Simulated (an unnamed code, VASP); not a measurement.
## NaHF2: VASP beside the unnamed code

The input INCAR:

```
SYSTEM = NaHF2
PREC = Accurate
ENCUT = 520
EDIFF = 1E-6
ISMEAR = 0
SIGMA = 0.05
LREAL = .False.
LASPH = .True.
NELM = 100
ALGO = Normal
ISIF = 2
LWAVE = .False.
LCHARG = .False.
GGA = CA
NBANDS = 19
```

KPOINTS

```
Automatic mesh
0
Gamma
  9 9 9
  0 0 0
```

The input POSCAR:

```
NaHF2
1.0
    1.7284452171      0.9979183114      4.6388706988
   -1.7284452171      0.9979183114      4.6388706988
    0.0000000000     -1.9958366228      4.6388706988
Na H F
1 1 2
Direct
   -0.0806617315      0.0216132458      0.0590484857
    0.5000000000      0.5000000000      0.5000000000
    0.4100000000      0.4100000000      0.4100000000
    0.5900000000      0.5900000000      0.5900000000
```

Input for the unnamed code:

```yaml
crystal:
  lattice:
    - [1.7284452171, 0.9979183114, 4.6388706988]
    - [-1.7284452171, 0.9979183114, 4.6388706988]
    - [0.0, -1.9958366228, 4.6388706988]
  atoms:
    - { symbol: Na, position: [-0.0806617315, 0.0216132458, 0.0590484857] }
    - { symbol: H, position: [0.5, 0.5, 0.5] }
    - { symbol: F, position: [0.41, 0.41, 0.41] }
    - { symbol: F, position: [0.59, 0.59, 0.59] }
basis:
  ecutwfc: 420
kpoints:
  mp_grid: { grid: [9, 9, 9] }
hamiltonian:
  xc: lda
scf:
  occupations: { method: gaussian, width: 0.05 }
output:
  forces: true
  stress: true
  eigenvalues: true
```

Change from the starting cell: all Na atoms moved -0.250 Å, as atom 1 along Cartesian [1 1 0].

Alike in both runs: task single point; functional LDA; k mesh 9 × 9 × 9; occupations gaussian, width 0.05 eV; no spin polarisation.

```csv
,VASP,unnamed code
version,VASP 6.6.1,unnamed code
potentials or method,"VASP PAW LDA potentials, release 64 (Na_pv, H, F), cutoff 520 eV","scalar-relativistic, plane waves, PAW"
valence electrons in the cell,22,24
```

|  | VASP | unnamed code | unnamed code less VASP |
| --- | --- | --- | --- |
| gap on the k mesh at the Fermi level (eV) | 6.33 | 6.36 | +0.032 |
| least direct gap on the mesh (eV) | 6.57 | 6.60 | +0.030 |
| pressure (GPa) | -5.6 | -5.6 | -0.03 |
| traceless stress, the component that is largest in VASP (GPa) | -10.97 | -11.38 | -0.410 |
| rms of the force components (eV/Å) | 1.000 | 1.017 | +0.0173 |

LDA's correlation is that of Perdew and Zunger in VASP and of Perdew and Wang (1992) in the unnamed code. Atom by atom the forces differ by 0.023 eV/Å (rms over components). VASP's potentials hold 22 valence electrons a cell and the unnamed code's 24, so a difference there can come from the potentials and not from the codes.
